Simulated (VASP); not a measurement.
A run of VASP 6.6.1 is set up as follows.

File INCAR:

```
SYSTEM = ScAs
PREC = Accurate ; ENCUT = 400
EDIFF = 1E-6 ; ISMEAR = 0
SIGMA = 0.01 ; LREAL = .FALSE.
LASPH = .TRUE. ; NELM = 120
ALGO = Normal ; ISIF = 2
LWAVE = .FALSE. ; LCHARG = .FALSE.
LDIPOL = .TRUE. ; IDIPOL = 3
DIPOL = 0.5 0.5 0.333 ; GGA = PE
NBANDS = 15 ; GGA_COMPAT = .FALSE.
NELMDL = -8
```

KPOINTS

```
regular mesh
0
G
  6 6 1
  0 0 0
```

The input POSCAR:

```
ScAs
1.0
    4.4167222253      0.0000000000      0.0000000000
   -2.2083611126      3.8249936485      0.0000000000
    0.0000000000      0.0000000000     24.6000000000
Sc As
1 1
Direct
    0.3333333333      0.6666666667      0.3333065575
    0.6666666667      0.3333333333      0.3333601092
```

Potentials or basis: VASP PAW PBE potentials, release 64 (Sc_sv, As).

Run with:

```bash
$ cat potpaw_PBE.64/Sc_sv/POTCAR potpaw_PBE.64/As/POTCAR > POTCAR
$ mpirun -np 1 vasp_std > vasp.out
```

Task: Estimate the band gap on the k mesh.

Result: 1.82 eV (least direct gap 2.01 eV).

Timing: the PBE single point behind this (2 atoms in its input) took 68 s of wall time on one MPI rank of Intel Xeon 8481C. The host was shared, so the time is rough.
